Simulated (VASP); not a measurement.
A run of VASP 6.6.1 is set up as follows.

The input INCAR:

```
PREC = Accurate
ENCUT = 600
EDIFF = 1E-7
ISMEAR = 0
SIGMA = 0.1
LREAL = F
LASPH = T
NELM = 120
ALGO = Normal
ISIF = 3
LWAVE = F
LCHARG = F
GGA = PE
IBRION = 2
NSW = 100
EDIFFG = -0.05
GGA_COMPAT = F
NELMIN = 4
```

The input KPOINTS:

```
Automatic mesh
0
Gamma
  10 10 16
```

File POSCAR:

```
Al3Cu
1.0
    2.7626357900     -3.9069570100      0.0000000000
    2.7626357900      3.9069570100      0.0000000000
    0.0000000000      0.0000000000      2.7626357900
Al Cu
3 1
Direct
    0.0000000000      0.5000000000      0.5000000000
    0.5000000000      0.0000000000      0.5000000000
    0.5000000000      0.5000000000      0.0000000000
    0.0000000000      0.0000000000      0.0000000000
```

Potentials or basis: VASP PAW PBE potentials, release 64 (Al, Cu).

Command:

```console
$ cat potpaw_PBE.64/Al/POTCAR potpaw_PBE.64/Cu/POTCAR > POTCAR
$ mpirun -np 1 vasp_std > vasp.out
```

(1) Predict the space group after relaxing (to 0.1 Å).

(2) Estimate the band gap on the k mesh.

(3) Predict the relaxed volume.

(4) Estimate the relaxed cell.

## Answers

(1) Cmmm (No. 65).

(2) zero (bands 10 and 11 overlap by 4.90 eV).

(3) 15.14 Å³/atom.

(4) a = 4.774 Å, b = 4.774 Å, c = 2.821 Å, α = 90.00°, β = 90.00°, γ = 109.58°.

Timing: the PBE cell relaxation behind this (4 atoms in its input) took 8.6 min on one MPI rank of virtual AMD Turin. The host was shared with other jobs.
